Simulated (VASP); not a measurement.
# W (Im-3m) in VASP: single point with PBE

Aim: the single point of W with PBE.

Program: VASP 6.6.1. These are calculated values, not measurements. Logs are shortened: lines on timing, memory, paths and dates and some standing lists are left out, and cuts for length are marked.

## 1. The cell of the first run

Symmetry: Im-3m, No. 229, cubic system. Conventional cell: a = 3.184 Å, b = 3.184 Å, c = 3.184 Å, α = 90.00°, β = 90.00°, γ = 90.00°. Within 3.6 Å of W (site symmetry m-3m) lie 14 W at 2.76 to 3.18 Å.

## 2. Single point, PBE

INCAR reads:

```
SYSTEM = W
PREC = Accurate ; ENCUT = 500
EDIFF = 1E-6 ; ISMEAR = 0
SIGMA = 0.1 ; LREAL = .False.
LASPH = .True. ; NELM = 120
ALGO = Normal ; ISIF = 2
LWAVE = .False. ; LCHARG = .False.
GGA = PE ; NBANDS = 13
GGA_COMPAT = .False.
```

KPOINTS reads:

```
regular mesh
0
Gamma
  18 18 18
  0 0 0
```

POSCAR reads:

```
W
1.0
   -1.5918580581      1.5918580581      1.5918580581
    1.5918580581     -1.5918580581      1.5918580581
    1.5918580581      1.5918580581     -1.5918580581
W
1
Direct
    0.0000000000      0.0000000000      0.0000000000
```

Potentials or basis: VASP PAW PBE potentials, release 64 (W_sv).

Run with:

```bash
$ cat potpaw_PBE.64/W_sv/POTCAR > POTCAR
$ mpirun -np 1 vasp_std > vasp.out
```

OUTCAR:

```text
SYSTEM = W
   PREC = Accurate
   ENCUT = 500
   EDIFF = 1E-6
   ISMEAR = 0
   LREAL = .False.
   LASPH = .True.
   NELM = 120
   ISIF = 2
   GGA = PE

 ion  position               nearest neighbor table
   1  0.000  0.000  0.000-

  LATTYP: Found a body centered cubic cell.
 ALAT       =     3.1837161162

  Lattice vectors:

 A1 = (  -1.5918580581,   1.5918580581,   1.5918580581)
 A2 = (   1.5918580581,  -1.5918580581,   1.5918580581)
 A3 = (   1.5918580581,   1.5918580581,  -1.5918580581)

Analysis of symmetry for initial positions (statically):
=====================================================================
 Subroutine PRICEL returns:
 Original cell was already a primitive cell.

 Routine SETGRP: Setting up the symmetry group for a
 body centered cubic supercell.

 Subroutine GETGRP returns: Found 48 space group operations
 (whereof 48 operations were pure point group operations)
 out of a pool of 48 trial point group operations.

The static configuration has the point symmetry O_h .

Analysis of symmetry for dynamics (positions and initial velocities):
=====================================================================
 Subroutine PRICEL returns:
 Original cell was already a primitive cell.

 Routine SETGRP: Setting up the symmetry group for a
 body centered cubic supercell.

 Subroutine GETGRP returns: Found 48 space group operations
 (whereof 48 operations were pure point group operations)
 out of a pool of 48 trial point group operations.

The dynamic configuration has the point symmetry O_h .

 Subroutine INISYM returns: Found 48 space group operations
 (whereof 48 operations are pure point group operations),
 and found     1 'primitive' translations

----------------------------------------------------------------------------------------

                                     Primitive cell

  volume of cell :      16.1352

  direct lattice vectors                    reciprocal lattice vectors
    -1.591858058  1.591858058  1.591858058     0.000000000  0.314098357  0.314098357
     1.591858058 -1.591858058  1.591858058     0.314098357  0.000000000  0.314098357
     1.591858058  1.591858058 -1.591858058     0.314098357  0.314098357  0.000000000

  length of vectors
     2.757179035  2.757179035  2.757179035     0.444202156  0.444202156  0.444202156

  position of ions in fractional coordinates (direct lattice)
     0.000000000  0.000000000  0.000000000

  ion indices of the primitive-cell ions
   primitive index   ion index
                 1           1

----------------------------------------------------------------------------------------

 KPOINTS: regular mesh

Automatic generation of k-mesh.
 Grid dimensions read from file:
 generate k-points for:   18   18   18

 Generating k-lattice:

  Cartesian coordinates                     Fractional coordinates (reciprocal lattice)
     0.000000000  0.017449909  0.017449909     0.055555556  0.000000000  0.000000000
     0.017449909  0.000000000  0.017449909     0.000000000  0.055555556  0.000000000
     0.017449909  0.017449909  0.000000000     0.000000000  0.000000000  0.055555556

  Length of vectors
     0.024677898  0.024677898  0.024677898

  Shift w.r.t. Gamma in fractional coordinates (k-lattice)
     0.000000000  0.000000000  0.000000000

 Subroutine IBZKPT returns following result:
 ===========================================

 Found    195 irreducible k-points:

 Following reciprocal coordinates:
            Coordinates               Weight
  0.000000  0.000000  0.000000      1.000000
  0.055556  0.000000  0.000000     12.000000
  0.111111  0.000000  0.000000     12.000000
  0.166667  0.000000  0.000000     12.000000
  0.222222  0.000000  0.000000     12.000000
  0.277778  0.000000  0.000000     12.000000
[... 16 lines left out ...]
  0.333333  0.111111 -0.000000     48.000000
  0.388889  0.111111  0.000000     48.000000
 [... further k-points ...]
   k-points           NKPTS =    195   k-points in BZ     NKDIM =    195   number of bands    NBANDS=     13
   number of dos      NEDOS =    301   number of ions     NIONS =      1
   total plane-waves  NPLWV =   8000
   dimension x,y,z NGX =    20 NGY =   20 NGZ =   20
   dimension x,y,z NGXF=    40 NGYF=   40 NGZF=   40
   ions per type =               1
   NGX,Y,Z   is equivalent  to a cutoff of  12.06, 12.06, 12.06 a.u.
   NGXF,Y,Z  is equivalent  to a cutoff of  24.12, 24.12, 24.12 a.u.
 SYSTEM =  W
   PREC   = accura    normal or accurate (medium, high low for compatibility)
   ISTART =      0    job   : 0-new  1-cont  2-samecut
   ICHARG =      2    charge: 1-file 2-atom 10-const
   ISPIN  =      1    spin polarized calculation?
   LNONCOLLINEAR =      F non collinear calculations
   LSORBIT =      F    spin-orbit coupling
   LASPH  =      T    aspherical Exc in radial PAW
   ENCUT  =  500.0 eV  36.75 Ry    6.06 a.u.   5.03  5.03  5.03*2*pi/ulx,y,z
   NELM   =    120;   NELMIN=  2; NELMDL= -5     # of ELM steps
   EDIFF  = 0.1E-05   stopping-criterion for ELM
   LREAL  =      F    real-space projection
   EDIFFG = 0.1E-04   stopping-criterion for IOM
   NSW    =      0    number of steps for IOM
   IBRION =     -1    ionic relax: 0-MD 1-quasi-New 2-CG
   NFREE  =      0    steps in history (QN), initial steepest desc. (CG)
   ISIF   =      2    stress and relaxation
   ISYM   =      2    0-nonsym 1-usesym 2-fastsym
   POTIM  = 0.5000    time-step for ionic-motion
   TEBEG  =    0.0;   TEEND  =   0.0 temperature during run
   PSTRESS=    0.0 pullay stress
   NELECT =      14.0000    total number of electrons
   NUPDOWN=      -1.0000    fix difference up-down
   EMIN   =  10.00;   EMAX   =-10.00  energy-range for DOS
   EFERMI =   0.00;   METHOD = LEGACY
   ISMEAR =     0;   SIGMA  =   0.10  broadening in eV -4-tet -1-fermi 0-gaus
   EFERMI_NEDOS =   21; number of points for ismear=-14 and -15
   IALGO  =     38    algorithm
   IMIX   =      4    mixing-type and parameters
     AMIX     =   0.40;   BMIX     =  1.00
     AMIX_MAG =   1.60;   BMIX_MAG =  1.00
  volume/ion in A,a.u.               =      16.14       108.89
  Fermi-wavevector in a.u.,A,eV,Ry     =   1.561444  2.950702 33.172479  2.438108
  Thomas-Fermi vector in A             =   2.664509
   LORBIT       =      0    0 simple, 1 ext, 2 COOP (PROOUT), +10 PAW based schemes
   GGA     = PE    functional components
   LHFCALC =     F    Hartree Fock is set to
   AEXX    =    0.0000 exact exchange contribution
   IVDW    =     0    specifies the selected vdW correction
   LEPSILON=     F    determine dielectric tensor
   LRPA    =     F    only Hartree local field effects (RPA)
 non-spin polarized calculation
 Gauss-broadening in eV      SIGMA  =   0.10
  energy-cutoff  :      500.00
  volume of cell :       16.14
 maximum number of plane-waves:       420
   NGX =  9   NGY =  9   NGZ =  9

 number of electron      14.0000000 magnetization

 Free energy of the ion-electron system (eV)
  ---------------------------------------------------
  ext. energy  EPLUGINS =         0.00000000
  ---------------------------------------------------
  free energy    TOTEN  =       -12.95107999 eV

  energy without entropy =      -12.94750700  energy(sigma->0) =      -12.94929350

 E-fermi :  11.1874     XC(G=0): -13.5400

 val. band max:       11.1832962716   @ k =  -0.2778   0.3333   0.2222
 cond. band min:      11.1995624899   @ k =   0.5000   0.5000   0.2222
 fundamental gap:      0.0162662183
 Fermi energy:        11.1874329235

 k-point     1 :       0.0000    0.0000    0.0000
  band No.  band energies     occupation
      1     -63.0132      2.00000
      2     -26.6011      2.00000
      3     -26.6011      2.00000
      4     -26.6011      2.00000
      5       1.6497      2.00000
      6       9.9916      2.00000
      7       9.9916      2.00000
      8       9.9916      2.00000
      9      13.4104      0.00000
     10      13.4104      0.00000
     11      25.6647      0.00000
     12      25.6647      0.00000
     13      25.6647      0.00000

 k-point     2 :       0.0556    0.0000    0.0000
  band No.  band energies     occupation
      1     -63.0096      2.00000
      2     -26.6407      2.00000
      3     -26.6135      2.00000
      4     -26.6013      2.00000
      5       1.7964      2.00000
      6       9.9023      2.00000
      7       9.9718      2.00000
      8      10.1325      2.00000
      9      13.2668      0.00000
     10      13.4113      0.00000
     11      25.7901      0.00000
     12      25.9146      0.00000
     13      26.0227      0.00000

 k-point     3 :       0.1111    0.0000    0.0000
  band No.  band energies     occupation
      1     -62.9989      2.00000
      2     -26.7534      2.00000
      3     -26.6490      2.00000
      4     -26.6018      2.00000
      5       2.2207      2.00000
      6       9.6556      2.00000
      7       9.8859      2.00000
      8      10.5511      2.00000
      9      12.9584      0.00000
     10      13.4209      0.00000
     11      26.1032      0.00000
     12      26.6414      0.00000
     13      26.9346      0.00000
[... 305 lines left out ...]
 k-point    23 :       0.3333    0.1111   -0.0000
  band No.  band energies     occupation
      1     -62.8995      2.00000
      2     -27.6572      2.00000
      3     -26.9885      2.00000
      4     -26.6597      2.00000
      5       5.4474      2.00000
      6       7.9935      2.00000
      7       9.8630      2.00000
      8      13.0950      0.00000
      9      14.2491      0.00000
     10      16.4439      0.00000
     11      22.9930      0.00000
     12      24.4132      0.00000
     13      28.7473      0.00000

 k-point    24 :       0.3889    0.1111    0.0000
  band No.  band energies     occupation
      1     -62.8892      2.00000
      2     -27.7406      2.00000
      3     -27.0299      2.00000
      4     -26.6610      2.00000
      5       5.4550      2.00000
      6       7.8546      2.00000
      7      10.5750      2.00000
      8      13.1764      0.00000
      9      14.4706      0.00000
     10      17.4635      0.00000
     11      21.8627      0.00000
     12      23.6646      0.00000
     13      27.7455      0.00000

 [... further k-points ...]
[... 5 lines left out ...]
  --------------------------------------------------------------------------------------
  -------------------------------------------------------------------------------------
  Total        0.0433486      0.0433486      0.0433486      0.0000000     -0.0000000      0.0000000
  in kB        4.3043977      4.3043977      4.3043977      0.0000000     -0.0000000      0.0000000
  external PRESSURE =       4.3043977 kB  Pullay stress =       0.0000000 kB

 VOLUME and BASIS-vectors are now :
 -----------------------------------------------------------------------------
  energy-cutoff  :      500.00
  volume of cell :       16.14
      direct lattice vectors                 reciprocal lattice vectors
    -1.591858058  1.591858058  1.591858058     0.000000000  0.314098357  0.314098357
     1.591858058 -1.591858058  1.591858058     0.314098357  0.000000000  0.314098357
     1.591858058  1.591858058 -1.591858058     0.314098357  0.314098357  0.000000000

 POSITION                                       TOTAL-FORCE (eV/Angst)
 -----------------------------------------------------------------------------------
      0.00000      0.00000      0.00000         0.000000      0.000000      0.000000
 -----------------------------------------------------------------------------------
    total drift:                                0.000000     -0.000000      0.000000

  FREE ENERGIE OF THE ION-ELECTRON SYSTEM (eV)
  ---------------------------------------------------
  free  energy   TOTEN  =       -12.9510799916 eV

  energy  without entropy=      -12.9475070020  energy(sigma->0) =      -12.94929350
```

Run time: 13 s. Hardware: 1 thread of Intel Xeon 8481C, shared host; peak memory 0.15 GiB.

Results:

| Item | Value |
| --- | --- |
| Free energy | -12.9511 eV |
| Pressure | 0.4 GPa |
| Band gap on the k mesh | zero (bands 7 and 8 overlap by 6.24 eV) |

Caveat: spin-orbit coupling is left out, which moves the levels of the heavy elements.
